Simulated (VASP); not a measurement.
# Ga7FeAs8 (F-43m) in VASP: further runs

Runs on Ga7FeAs8. Level: PBEsol+U. Tasks: single point.

Everything below comes from runs of VASP 6.6.1. Logs are shortened: lines on timing, memory, paths and dates and some standing lists are left out, and cuts for length are marked.

**1. The cell of the first run**

Symmetry: F-43m, No. 216, cubic system. The conventional cell has a = 11.307 Å, b = 11.307 Å, c = 11.307 Å, α = 90.00°, β = 90.00°, γ = 90.00°. Fe (site symmetry -43m) has 4 As at 2.43 Å within 3.2 Å. Within 3.2 Å of Ga (site symmetry 2mm) lie 4 As at 2.45 Å. Ga (site symmetry -43m) has 4 As at 2.45 Å within 3.2 Å. Within 3.2 Å of As (site symmetry 3m) lie 1 Fe at 2.43 Å and 3 Ga at 2.45 Å. As (site symmetry 3m) has 4 Ga at 2.45 Å within 3.2 Å.

**2. Single point, PBEsol+U, collinear spin, ferromagnetic start**

The input, INCAR:

```
SYSTEM = Ga7FeAs8
PREC = Accurate
ENCUT = 520
EDIFF = 1E-6
ISMEAR = 0
SIGMA = 0.05
LREAL = Auto
LASPH = .TRUE.
NELM = 150
ALGO = Normal
ISIF = 2
LWAVE = .FALSE.
LCHARG = .FALSE.
ISPIN = 2
MAGMOM = 3.83 0.02 0.02 0.02 0.02 0.02 0.02 0 0.07 0.07 0.07 0 0.07 0 0 0
LORBIT = 11
LMAXMIX = 4
LDAU = .TRUE.
LDAUTYPE = 2
LDAUL = 2 -1 -1
LDAUU = 4 0 0
LDAUJ = 0 0 0
LDAUPRINT = 1
GGA = PS
NBANDS = 88
```

The input, KPOINTS:

```
regular mesh
0
G
  3 3 3
  0 0 0
```

The input, POSCAR:

```
Ga7FeAs8
1.0
    0.0000000000      5.6537000000      5.6537000000
    5.6537000000      0.0000000000      5.6537000000
    5.6537000000      5.6537000000      0.0000000000
Fe Ga As
1 7 8
Direct
    0.0000000000      1.0000000000      0.0000000000
    0.0006835677      0.0006835677      0.4993164323
    0.0006835677      0.4993164323      0.0006835677
    0.0006835677      0.4993164323      0.4993164323
    0.4993164323      0.0006835677      0.0006835677
    0.4993164323      0.0006835677      0.4993164323
    0.4993164323      0.4993164323      0.0006835677
    0.5000000000      0.5000000000      0.5000000000
    0.1242158626      0.1242158626      0.1242158626
    0.1242158626      0.1242158626      0.6273524122
    0.1242158626      0.6273524122      0.1242158626
    0.1246499955      0.6251166682      0.6251166682
    0.6273524122      0.1242158626      0.1242158626
    0.6251166682      0.1246499955      0.6251166682
    0.6251166682      0.6251166682      0.1246499955
    0.6251166682      0.6251166682      0.6251166682
```

Potentials or basis: VASP PAW PBE potentials, release 64 (Fe, Ga_d, As).

On the command line:

```
$ cat potpaw_PBE.64/Fe/POTCAR potpaw_PBE.64/Ga_d/POTCAR potpaw_PBE.64/As/POTCAR > POTCAR
$ mpirun -np 1 vasp_std > vasp.out
```

OUTCAR:

```text
SYSTEM = Ga7FeAs8
   PREC = Accurate
   ENCUT = 520
   EDIFF = 1E-6
   ISMEAR = 0
   LREAL = Auto
   LASPH = .TRUE.
   NELM = 150
   ISIF = 2
   ISPIN = 2
   LORBIT = 11
   GGA = PS

 ion  position               nearest neighbor table
   1  0.000  0.000  0.000-  10 2.43  11 2.43  13 2.43   9 2.43
   2  0.001  0.001  0.499-   9 2.45  10 2.45  12 2.45  14 2.45
   3  0.001  0.499  0.001-   9 2.45  11 2.45  12 2.45  15 2.45
   4  0.001  0.499  0.499-  10 2.45  11 2.45  16 2.45  12 2.45
   5  0.499  0.001  0.001-   9 2.45  13 2.45  14 2.45  15 2.45
   6  0.499  0.001  0.499-  10 2.45  13 2.45  16 2.45  14 2.45
[... 8 lines left out ...]
  15  0.625  0.625  0.125-   8 2.45   5 2.45   3 2.45   7 2.45
  16  0.625  0.625  0.625-   8 2.45   6 2.45   7 2.45   4 2.45

  LATTYP: Found a face centered cubic cell.
 ALAT       =    11.3074000000

  Lattice vectors:

 A1 = (   0.0000000000,   5.6537000000,   5.6537000000)
 A2 = (   5.6537000000,   0.0000000000,   5.6537000000)
 A3 = (   5.6537000000,   5.6537000000,   0.0000000000)

Analysis of symmetry for initial positions (statically):
=====================================================================
 Subroutine PRICEL returns:
 Original cell was already a primitive cell.

 Routine SETGRP: Setting up the symmetry group for a
 face centered cubic supercell.

 Subroutine GETGRP returns: Found 24 space group operations
 (whereof 24 operations were pure point group operations)
 out of a pool of 48 trial point group operations.

The static configuration has the point symmetry T_d .

Analysis of symmetry for dynamics (positions and initial velocities):
=====================================================================
 Subroutine PRICEL returns:
 Original cell was already a primitive cell.

 Routine SETGRP: Setting up the symmetry group for a
 face centered cubic supercell.

 Subroutine GETGRP returns: Found 24 space group operations
 (whereof 24 operations were pure point group operations)
 out of a pool of 48 trial point group operations.

The dynamic configuration has the point symmetry T_d .

Analysis of structural, dynamic, and magnetic symmetry:
=====================================================================
 Subroutine PRICEL returns:
 Original cell was already a primitive cell.

 Routine SETGRP: Setting up the symmetry group for a
 face centered cubic supercell.

 Subroutine GETGRP returns: Found 24 space group operations
 (whereof 24 operations were pure point group operations)
 out of a pool of 48 trial point group operations.

The overall configuration has the point symmetry T_d .

 Subroutine INISYM returns: Found 24 space group operations
 (whereof 24 operations are pure point group operations),
 and found     1 'primitive' translations

----------------------------------------------------------------------------------------

                                     Primitive cell

  volume of cell :     361.4334

  direct lattice vectors                    reciprocal lattice vectors
     0.000000000  5.653700000  5.653700000    -0.088437660  0.088437660  0.088437660
     5.653700000  0.000000000  5.653700000     0.088437660 -0.088437660  0.088437660
     5.653700000  5.653700000  0.000000000     0.088437660  0.088437660 -0.088437660

  length of vectors
     7.995539218  7.995539218  7.995539218     0.153178521  0.153178521  0.153178521

  position of ions in fractional coordinates (direct lattice)
     0.000000000  0.000000000  0.000000000
     0.000683568  0.000683568  0.499316432
     0.000683568  0.499316432  0.000683568
     0.000683568  0.499316432  0.499316432
     0.499316432  0.000683568  0.000683568
     0.499316432  0.000683568  0.499316432
[... 8 lines left out ...]
     0.625116668  0.625116668  0.124649996
     0.625116668  0.625116668  0.625116668

  ion indices of the primitive-cell ions
   primitive index   ion index
[... 96 lines left out ...]
   GGA     = PS    functional components
   LHFCALC =     F    Hartree Fock is set to
   AEXX    =    0.0000 exact exchange contribution
   IVDW    =     0    specifies the selected vdW correction
   LEPSILON=     F    determine dielectric tensor
   LRPA    =     F    only Hartree local field effects (RPA)
 spin polarized calculation
 Gauss-broadening in eV      SIGMA  =   0.05
  energy-cutoff  :      520.00
  volume of cell :      361.43
 maximum number of plane-waves:      9735
   NGX = 29   NGY = 29   NGZ = 29

atom =   1  type =  1  l = 2

 onsite density matrix

spin component  1

  0.9599 -0.0000 -0.0000  0.0000 -0.0000
 -0.0000  0.9599  0.0000 -0.0000 -0.0000
 -0.0000  0.0000  0.9511  0.0000  0.0000
  0.0000 -0.0000  0.0000  0.9599 -0.0000
 -0.0000 -0.0000  0.0000 -0.0000  0.9511

spin component  2

  0.3684  0.0000 -0.0000 -0.0000 -0.0000
  0.0000  0.3684  0.0000 -0.0000 -0.0000
 -0.0000  0.0000  0.0423  0.0000  0.0000
 -0.0000 -0.0000  0.0000  0.3684  0.0000
 -0.0000 -0.0000  0.0000  0.0000  0.0423

 occupancies and eigenvectors

  o =  0.0423  v =  0.0000  0.0000  0.0000  0.0000  0.0000  0.0000  0.0000  0.9990 -0.0000 -0.0447      0.0000  0.0000  0.0000  0.0000  0.0000  0.0000  0.0000  0.0000  0.0000  0.0000
  o =  0.0423  v =  0.0000  0.0000  0.0000  0.0000  0.0000  0.0000 -0.0000  0.0447 -0.0000  0.9990      0.0000  0.0000  0.0000  0.0000  0.0000  0.0000  0.0000  0.0000  0.0000  0.0000
  o =  0.3684  v =  0.0000  0.0000  0.0000  0.0000  0.0000  0.0000  0.2137  0.0000 -0.9769 -0.0000      0.0000  0.0000  0.0000  0.0000  0.0000  0.0000  0.0000  0.0000  0.0000  0.0000
  o =  0.3684  v =  0.0000  0.0000  0.0000  0.0000  0.0000  1.0000  0.0000  0.0000  0.0000  0.0000      0.0000  0.0000  0.0000  0.0000  0.0000  0.0000  0.0000  0.0000  0.0000  0.0000
  o =  0.3684  v =  0.0000  0.0000  0.0000  0.0000  0.0000  0.0000 -0.9769 -0.0000 -0.2137 -0.0000      0.0000  0.0000  0.0000  0.0000  0.0000  0.0000  0.0000  0.0000  0.0000  0.0000
  o =  0.9511  v =  0.0000  0.0000 -0.9983  0.0000  0.0581  0.0000  0.0000  0.0000  0.0000  0.0000      0.0000  0.0000  0.0000  0.0000  0.0000  0.0000  0.0000  0.0000  0.0000  0.0000
  o =  0.9511  v =  0.0000  0.0000  0.0581  0.0000  0.9983  0.0000  0.0000  0.0000  0.0000  0.0000      0.0000  0.0000  0.0000  0.0000  0.0000  0.0000  0.0000  0.0000  0.0000  0.0000
  o =  0.9599  v =  0.0000  0.9994  0.0000 -0.0351 -0.0000  0.0000  0.0000  0.0000  0.0000  0.0000      0.0000  0.0000  0.0000  0.0000  0.0000  0.0000  0.0000  0.0000  0.0000  0.0000
  o =  0.9599  v =  1.0000  0.0000  0.0000  0.0000  0.0000  0.0000  0.0000  0.0000  0.0000  0.0000      0.0000  0.0000  0.0000  0.0000  0.0000  0.0000  0.0000  0.0000  0.0000  0.0000
  o =  0.9599  v =  0.0000  0.0351  0.0000  0.9994 -0.0000  0.0000  0.0000  0.0000  0.0000  0.0000      0.0000  0.0000  0.0000  0.0000  0.0000  0.0000  0.0000  0.0000  0.0000  0.0000

 number of electron     138.9999970 magnetization       4.7442415

 Free energy of the ion-electron system (eV)
  ---------------------------------------------------
  ext. energy  EPLUGINS =         0.00000000
  ---------------------------------------------------
  free energy    TOTEN  =       -73.71965698 eV

  energy without entropy =      -73.71154833  energy(sigma->0) =      -73.71560265

 E-fermi :   3.6715     XC(G=0):  -9.7512

 val. band max:        3.6034573534   @ k =   0.3333   0.0000   0.0000
 cond. band min:       3.6974236881   @ k =   0.3333   0.3333   0.0000
 fundamental gap:      0.0939663347
 Fermi energy:         3.6714535444

 spin component 1

 k-point     1 :       0.0000    0.0000    0.0000
  band No.  band energies     occupation
      1     -11.2053      1.00000
      2     -11.2053      1.00000
      3     -11.2053      1.00000
      4     -11.1885      1.00000
      5     -11.1648      1.00000
      6     -11.1648      1.00000
[... 325 lines left out ...]
     80       7.4117      0.00000
     81       7.4864      0.00000
 Fermi energy:         3.6714535444

 spin component 2

 k-point     1 :       0.0000    0.0000    0.0000
  band No.  band energies     occupation
      1     -11.1994      1.00000
      2     -11.1994      1.00000
      3     -11.1994      1.00000
      4     -11.1795      1.00000
      5     -11.1523      1.00000
      6     -11.1523      1.00000
[... 325 lines left out ...]
     80       7.4576      0.00000
     81       7.5739      0.00000
 [bands above 81 left out]

------------------------ aborting loop because EDIFF is reached ----------------------------------------

  FORCE on cell =-STRESS in cart. coord.  units (eV):
  Direction    XX          YY          ZZ          XY          YZ          ZX
  --------------------------------------------------------------------------------------
  -------------------------------------------------------------------------------------
  Total        0.5818694      0.5818694      0.5818694      0.0000000      0.0000000     -0.0000000
  in kB        2.5793354      2.5793354      2.5793354      0.0000000      0.0000000     -0.0000000
  external PRESSURE =       2.5793354 kB  Pullay stress =       0.0000000 kB

 VOLUME and BASIS-vectors are now :
 -----------------------------------------------------------------------------
  energy-cutoff  :      520.00
  volume of cell :      361.43
      direct lattice vectors                 reciprocal lattice vectors
     0.000000000  5.653700000  5.653700000    -0.088437660  0.088437660  0.088437660
     5.653700000  0.000000000  5.653700000     0.088437660 -0.088437660  0.088437660
     5.653700000  5.653700000  0.000000000     0.088437660  0.088437660 -0.088437660

 POSITION                                       TOTAL-FORCE (eV/Angst)
 -----------------------------------------------------------------------------------
      0.00000      0.00000      0.00000        -0.000000     -0.000000     -0.000000
      2.82685      2.82685      0.00773        -0.000000     -0.000000     -0.006896
      2.82685      0.00773      2.82685        -0.000000     -0.006896     -0.000000
      5.64597      2.82685      2.82685         0.006896     -0.000000     -0.000000
      0.00773      2.82685      2.82685        -0.006896     -0.000000     -0.000000
      2.82685      5.64597      2.82685        -0.000000      0.006896     -0.000000
[... 8 lines left out ...]
      4.23896      4.23896      7.06844         0.010172      0.010172     -0.010172
      7.06844      7.06844      7.06844        -0.010172     -0.010172     -0.010172
 -----------------------------------------------------------------------------------
    total drift:                                0.000001      0.000001      0.000001

  FREE ENERGIE OF THE ION-ELECTRON SYSTEM (eV)
  ---------------------------------------------------
  free  energy   TOTEN  =       -73.7196569821 eV

  energy  without entropy=      -73.7115483259  energy(sigma->0) =      -73.71560265

 total charge

# of ion       s       p       d       tot
------------------------------------------
    1        0.447   0.446   5.952   6.845
    2        0.883   0.796   9.994  11.673
    3        0.883   0.796   9.994  11.673
    4        0.883   0.796   9.994  11.673
    5        0.883   0.796   9.994  11.673
    6        0.883   0.796   9.994  11.673
[... 8 lines left out ...]
   15        1.210   1.590   0.031   2.831
   16        1.210   1.590   0.031   2.831
--------------------------------------------------
tot         16.317  18.764  76.155 111.235

 magnetization (x)

# of ion       s       p       d       tot
------------------------------------------
    1        0.036   0.107   3.590   3.732
    2        0.005   0.016   0.004   0.025
    3        0.005   0.016   0.004   0.025
    4        0.005   0.016   0.004   0.025
    5        0.005   0.016   0.004   0.025
    6        0.005   0.016   0.004   0.025
[... 8 lines left out ...]
   15        0.000   0.002   0.000   0.003
   16        0.000   0.002   0.000   0.003
--------------------------------------------------
tot          0.094   0.481   3.626   4.200
```

Wall time 19 min (1 thread of Intel Xeon 8259CL, shared host); peak memory 0.74 GiB.

What came out:

```yaml
Free_energy: -73.7197 eV
Pressure: 0.3 GPa
Largest_force: 0.055 eV/Å
Net_moment: 4.74 μB per cell
Site_moments: Fe +3.73; Ga +0.03, +0.00 (each value once); As +0.08, +0.00 (each value once) μB
Valence_electrons_inside_the_program's_atomic_spheres: Fe 6.84; Ga 11.67, 11.68 (each value once); As 2.84, 2.83 (each value once)
```

Forces in eV/Å, atoms in the order of the input:
```
Fe   0.000  0.000  0.000
Ga   0.000  0.000 -0.007
Ga   0.000 -0.007  0.000
Ga   0.007  0.000  0.000
Ga  -0.007  0.000  0.000
Ga   0.000  0.007  0.000
Ga   0.000  0.000  0.007
Ga   0.000  0.000  0.000
As  -0.032 -0.032 -0.032
As   0.032  0.032 -0.032
As   0.032 -0.032  0.032
As  -0.010  0.010  0.010
As  -0.032  0.032  0.032
As   0.010 -0.010  0.010
As   0.010  0.010 -0.010
As  -0.010 -0.010 -0.010
```

Levels at points of the mesh, in eV from the Fermi level:
Spin up:
```csv
k point,band 70,band 71,band 72,band 73,band 74,band 75
"(0.00, 0.00, 0.00)",0.30,0.30,0.30,0.56,0.99,0.99
```
Spin down:
| k point | band 65 | band 66 | band 67 | band 68 | band 69 | band 70 |
| --- | --- | --- | --- | --- | --- | --- |
| (0.00, 0.00, 0.00) | -0.40 | -0.40 | -0.40 | 0.60 | 0.62 | 0.62 |

Eigenvalues of the final occupation matrices:
```
    site  spin  trace               eigenvalues
site 1 d     1   4.78  0.95 0.95 0.96 0.96 0.96
site 1 d     2   1.19  0.04 0.04 0.37 0.37 0.37
```

Caveat: the PAW data sets were made with another functional, which shifts forces and pressure a little; a cell with one magnetic atom can't hold antiferromagnetic order, which such compounds often take; the U is typed as a test and isn't derived for this compound. The state reached can hang on the start; a lower one may exist.

(Continued in part 2 of 2.)
